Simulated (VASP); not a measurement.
Crystal: B3SbPb.

```
B Sb Pb
1.0
     3.12304    0.00000    0.00000
     0.00000    3.12304    0.00000
     0.00000    0.00000    9.30463
B Sb Pb
3 1 1
Direct
  0.50000 0.50000 0.32949
  0.00000 0.50000 0.24981
  0.50000 0.00000 0.24981
  0.00000 0.00000 0.04042
  0.50000 0.50000 0.59047
```

```yaml
Program: VASP 6.6.1
Task: relaxation of cell and atoms
Functional: PBE
Potentials_or_basis: VASP PAW PBE potentials, release 64 (B, Sb, Pb_d)
Cutoff: 600 eV
k_mesh: 12 × 12 × 4
Occupations: gaussian, width 0.1 eV
Spin: no spin polarisation
```

At the start: pressure -0.0 GPa; volume 18.15 Å³/atom.

Q: How do energy, volume and symmetry change on relaxing?

A: Over 24 steps the energy falls by 16.3 meV/atom and the volume is 16.92 Å³/atom (-6.8 %); space group P4mm (No. 99, to 0.1 Å) before and after.

The path:
| step | energy change (eV) | largest force (eV/Å) | pressure (GPa) | volume (Å³) |
| --- | --- | --- | --- | --- |
| 1 | 0.0000 | 0.7216 | -0.04 | 90.75 |
| 2 | -0.0546 | 0.2537 | -0.46 | 90.67 |
| 3 | -0.0571 | 0.0864 | -0.53 | 90.64 |
| 4 | -0.0574 | 0.1128 | -0.52 | 90.65 |
| 5 | -0.0599 | 0.1236 | 0.18 | 89.84 |
| 6 | -0.0599 | 0.1254 | 0.23 | 89.76 |
| 7 | -0.0617 | 0.0772 | 0.05 | 89.70 |
| 8 | -0.0620 | 0.1224 | -0.08 | 89.66 |
| 9 | -0.0630 | 0.1133 | -0.11 | 89.48 |
| 10 | -0.0656 | 0.0885 | -0.18 | 88.94 |
| 11 | -0.0687 | 0.1366 | -0.27 | 87.86 |
| 12 | -0.0670 | 0.2983 | -0.29 | 85.71 |
| 13 | -0.0695 | 0.1684 | -0.27 | 87.26 |
| 14 | -0.0701 | 0.1644 | -0.27 | 87.15 |
| 15 | -0.0719 | 0.1581 | -0.24 | 86.81 |
| 16 | -0.0749 | 0.1459 | -0.16 | 86.12 |
| 17 | -0.0786 | 0.1217 | 0.04 | 84.76 |
| 18 | -0.0788 | 0.1092 | 0.15 | 84.08 |
| 19 | -0.0789 | 0.1132 | 0.13 | 84.27 |
| 20 | -0.0799 | 0.0995 | 0.00 | 84.42 |
| 21 | -0.0809 | 0.0742 | -0.32 | 84.79 |
| 22 | -0.0815 | 0.0298 | -0.01 | 84.61 |
| 23 | -0.0815 | 0.0270 | 0.01 | 84.59 |
| 24 | -0.0815 | 0.0095 | 0.01 | 84.61 |

Final structure:
```
CELL_PARAMETERS angstrom
3.08090 0.00000 0.00000
0.00000 3.08090 0.00000
0.00000 0.00000 8.91346
ATOMIC_POSITIONS crystal
B 0.50000 0.50000 0.33408
B 0.00000 0.50000 0.24899
B 0.50000 0.00000 0.24899
Sb 0.00000 0.00000 0.01738
Pb 0.50000 0.50000 0.61056
```

The PBE cell relaxation behind this (5 atoms in its input) took 49 min of wall time on one MPI rank of Intel Xeon Platinum 8259CL (Skylake/Cascade Lake). Launch command: `mpirun -np 1 vasp_std > vasp.out`. The host was shared with other jobs, which can slow a run.
